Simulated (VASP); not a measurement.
# Zr in VASP: single point with PBEsol+D3(BJ)

Aim: the single point of Zr with PBEsol+D3(BJ).

All numbers are computed with VASP 6.6.1; they aren't measurements. Logs are shortened: lines on timing, memory, paths and dates and some standing lists are left out, and cuts for length are marked.

**1. The cell of the first run**

The cell holds a slab with vacuum, 3 atoms: a = 3.176 Å, b = 3.176 Å, c = 25.130 Å, α = 90.00°, β = 90.00°, γ = 120.00°.

**2. Single point, PBEsol+D3(BJ)**

Contents of INCAR:

```
SYSTEM = Zr
PREC = Accurate ; ENCUT = 400
EDIFF = 1E-6 ; ISMEAR = 1
SIGMA = 0.1 ; LREAL = .FALSE.
LASPH = .TRUE. ; NELM = 120
ALGO = Normal ; ISIF = 2
LWAVE = .FALSE. ; LCHARG = .FALSE.
LDIPOL = .TRUE. ; IDIPOL = 3
DIPOL = 0.5 0.5 0.376 ; GGA = PS
IVDW = 12 ; NBANDS = 25
GGA_COMPAT = .FALSE. ; NELMDL = -8
```

Contents of KPOINTS:

```
Automatic mesh
0
G
  12 12 1
  0 0 0
```

Contents of POSCAR:

```
Zr
1.0
    3.1756113697      0.0000000000      0.0000000000
   -1.5878056849      2.7501601187      0.0000000000
    0.0000000000      0.0000000000     25.1298154914
Zr
3
Direct
    0.3333333333      0.6666666667      0.2785535772
    0.6666666667      0.3333333333      0.3731747305
    0.3333333333      0.6666666667      0.4754286792
```

Potentials or basis: VASP PAW PBE potentials, release 64 (Zr_sv).

Command:

```console
> cat potpaw_PBE.64/Zr_sv/POTCAR > POTCAR
> mpirun -np 1 vasp_std > vasp.out
```

OUTCAR:

```text
SYSTEM = Zr
   PREC = Accurate
   ENCUT = 400
   EDIFF = 1E-6
   ISMEAR = 1
   LREAL = .FALSE.
   LASPH = .TRUE.
   NELM = 120
   ISIF = 2
   GGA = PS
   IVDW = 12
   NELMDL = -8
 IVDW          = 12

 ion  position               nearest neighbor table
   1  0.333  0.667  0.279-   2 3.00   2 3.00   2 3.00
   2  0.667  0.333  0.373-   1 3.00   1 3.00   1 3.00   3 3.16   3 3.16   3 3.16
   3  0.333  0.667  0.475-   2 3.16   2 3.16   2 3.16

  LATTYP: Found a hexagonal cell.
 ALAT       =     3.1756113697
 C/A-ratio  =     7.9133787375

  Lattice vectors:

 A1 = (   3.1756113697,   0.0000000000,   0.0000000000)
 A2 = (  -1.5878056849,   2.7501601187,   0.0000000000)
 A3 = (   0.0000000000,   0.0000000000,  25.1298154914)

Analysis of symmetry for initial positions (statically):
=====================================================================
 Subroutine PRICEL returns:
 Original cell was already a primitive cell.

 Routine SETGRP: Setting up the symmetry group for a
 hexagonal supercell.

 Subroutine GETGRP returns: Found  6 space group operations
 (whereof  6 operations were pure point group operations)
 out of a pool of 24 trial point group operations.

The static configuration has the point symmetry C_3v.

Analysis of symmetry for dynamics (positions and initial velocities):
=====================================================================
 Subroutine PRICEL returns:
 Original cell was already a primitive cell.

 Routine SETGRP: Setting up the symmetry group for a
 hexagonal supercell.

 Subroutine GETGRP returns: Found  6 space group operations
 (whereof  6 operations were pure point group operations)
 out of a pool of 24 trial point group operations.

The dynamic configuration has the point symmetry C_3v.

 Subroutine INISYM returns: Found  6 space group operations
 (whereof  6 operations are pure point group operations),
 and found     1 'primitive' translations

----------------------------------------------------------------------------------------

                                     Primitive cell

  volume of cell :     219.4697

  direct lattice vectors                    reciprocal lattice vectors
     3.175611370  0.000000000  0.000000000     0.314899994  0.181807596  0.000000000
    -1.587805685  2.750160119  0.000000000     0.000000000  0.363615192  0.000000000
     0.000000000  0.000000000 25.129815491     0.000000000  0.000000000  0.039793368

  length of vectors
     3.175611370  3.175611370 25.129815491     0.363615192  0.363615192  0.039793368

  position of ions in fractional coordinates (direct lattice)
     0.333333333  0.666666667  0.278553577
[... 82 lines left out ...]
   POTIM  = 0.5000    time-step for ionic-motion
   TEBEG  =    0.0;   TEEND  =   0.0 temperature during run
   PSTRESS=    0.0 pullay stress
   NELECT =      36.0000    total number of electrons
   NUPDOWN=      -1.0000    fix difference up-down
   EMIN   =  10.00;   EMAX   =-10.00  energy-range for DOS
   EFERMI =   0.00;   METHOD = LEGACY
   ISMEAR =     1;   SIGMA  =   0.10  broadening in eV -4-tet -1-fermi 0-gaus
   EFERMI_NEDOS =   21; number of points for ismear=-14 and -15
   IALGO  =     38    algorithm
   IMIX   =      4    mixing-type and parameters
     AMIX     =   0.40;   BMIX     =  1.00
     AMIX_MAG =   1.60;   BMIX_MAG =  1.00
  volume/ion in A,a.u.               =      73.16       493.68
  Fermi-wavevector in a.u.,A,eV,Ry     =   0.896157  1.693491 10.926804  0.803097
  Thomas-Fermi vector in A             =   2.018580
   LORBIT       =      0    0 simple, 1 ext, 2 COOP (PROOUT), +10 PAW based schemes
   GGA     = PS    functional components
   LHFCALC =     F    Hartree Fock is set to
   AEXX    =    0.0000 exact exchange contribution
   IVDW    =    12    specifies the selected vdW correction
   LEPSILON=     F    determine dielectric tensor
   LRPA    =     F    only Hartree local field effects (RPA)
 non-spin polarized calculation
 Methfessel and Paxton  Order N= 1 SIGMA  =   0.10
  energy-cutoff  :      400.00
  volume of cell :      219.47
 maximum number of plane-waves:      4018
 NGX is ok and might be reduce to    24

 dipolmoment           0.000000      0.000000      0.013845 electrons x Angstroem

 number of electron      36.0000000 magnetization

 dipolmoment           0.000000      0.000000     -0.008380 electrons x Angstroem

 Free energy of the ion-electron system (eV)
  ---------------------------------------------------
  ext. energy  EPLUGINS =         0.00000000
  ---------------------------------------------------
  free energy    TOTEN  =       -25.30638310 eV

  energy without entropy =      -25.30623357  energy(sigma->0) =      -25.30633326

 E-fermi :  -0.0728     XC(G=0):  -4.2713

 val. band max:       -0.1075204568   @ k =   0.3333   0.0000   0.0000
 cond. band min:      -0.0721028417   @ k =   0.4167   0.0833   0.0000
 fundamental gap:      0.0354176151
 Fermi energy:        -0.0727894182

 k-point     1 :       0.0000    0.0000    0.0000
  band No.  band energies     occupation
      1     -48.7669      2.00000
      2     -48.7168      2.00000
      3     -48.2531      2.00000
      4     -27.1691      2.00000
      5     -26.8889      2.00000
      6     -26.3657      2.00000
[... 521 lines left out ...]
     24       3.4912      0.00000
     25       3.7475      0.00000

------------------------ aborting loop because EDIFF is reached ----------------------------------------

 vacuum level on the upper side and lower side of the slab       (xc-potential included)        -0.195        -0.013

 Edisp (eV)   -1.13231

 E8    (eV) :    -0.8547

  FORCE on cell =-STRESS in cart. coord.  units (eV):
  Direction    XX          YY          ZZ          XY          YZ          ZX
  --------------------------------------------------------------------------------------
  -------------------------------------------------------------------------------------
  Total      -2.81154    -2.81154    -0.47834     0.00000     0.00000    -0.00000
  in kB     -20.52487   -20.52487    -3.49197     0.00000     0.00000    -0.00000
  external pressure =      -14.85 kB  Pullay stress =        0.00 kB

 VOLUME and BASIS-vectors are now :
 -----------------------------------------------------------------------------
  energy-cutoff  :      400.00
  volume of cell :      219.47
      direct lattice vectors                 reciprocal lattice vectors
     3.175611370  0.000000000  0.000000000     0.314899994  0.181807596  0.000000000
    -1.587805685  2.750160119  0.000000000     0.000000000  0.363615192  0.000000000
     0.000000000  0.000000000 25.129815491     0.000000000  0.000000000  0.039793368

 POSITION                                       TOTAL-FORCE (eV/Angst)
 -----------------------------------------------------------------------------------
     -0.00000      1.83344      7.00000         0.000000      0.000000     -0.237605
      1.58781      0.91672      9.37781         0.000000     -0.000000      0.593035
     -0.00000      1.83344     11.94743        -0.000000      0.000000     -0.355430
 -----------------------------------------------------------------------------------
    total drift:                                0.000000     -0.000000      0.000008

  FREE ENERGIE OF THE ION-ELECTRON SYSTEM (eV)
  ---------------------------------------------------
  free  energy   TOTEN  =       -26.4386930416 eV

  energy  without entropy=      -26.4385435094  energy(sigma->0) =      -26.43864320

 vacuum level on the upper side and lower side of the slab         3.998         4.174
```

stdout:

```text
POSCAR found type information on POSCAR Zr
 POSCAR found :  1 types and       3 ions
 scaLAPACK will be used
 -----------------------------------------------------------------------------
|                                                                             |
|                                                                             |
|     You enforced a specific xc type in the INCAR file but a different       |
|     I HOPE YOU KNOW WHAT YOU ARE DOING!                                     |
|                                                                             |
 -----------------------------------------------------------------------------

 LDA part: xc-table for (Slater+PW92), standard interpolation
 POSCAR, INCAR and KPOINTS ok, starting setup
 FFT: planning ... GRIDC
 FFT: planning ... GRID_SOFT
 FFT: planning ... GRID
 WAVECAR not read
 entering main loop
```

Wall time 2.5 min (1 thread of Intel Xeon 8481C, shared host); peak memory 0.3 GiB.

What came out:

```yaml
Free_energy: -26.4387 eV
Largest_force: 0.593 eV/Å
Band_gap_on_the_k_mesh: zero (bands 18 and 19 overlap by 1.16 eV)
Dispersion_energy_per_atom: -0.377 eV
```

Forces in eV/Å, atoms in the order of the input:
```
Zr   0.000  0.000 -0.238
Zr   0.000  0.000  0.593
Zr   0.000  0.000 -0.355
```

Caveat: the PAW data sets were made with another functional, which shifts forces and pressure a little.

The gap in the log of VASP goes by the Fermi energy; the results here count the filled bands.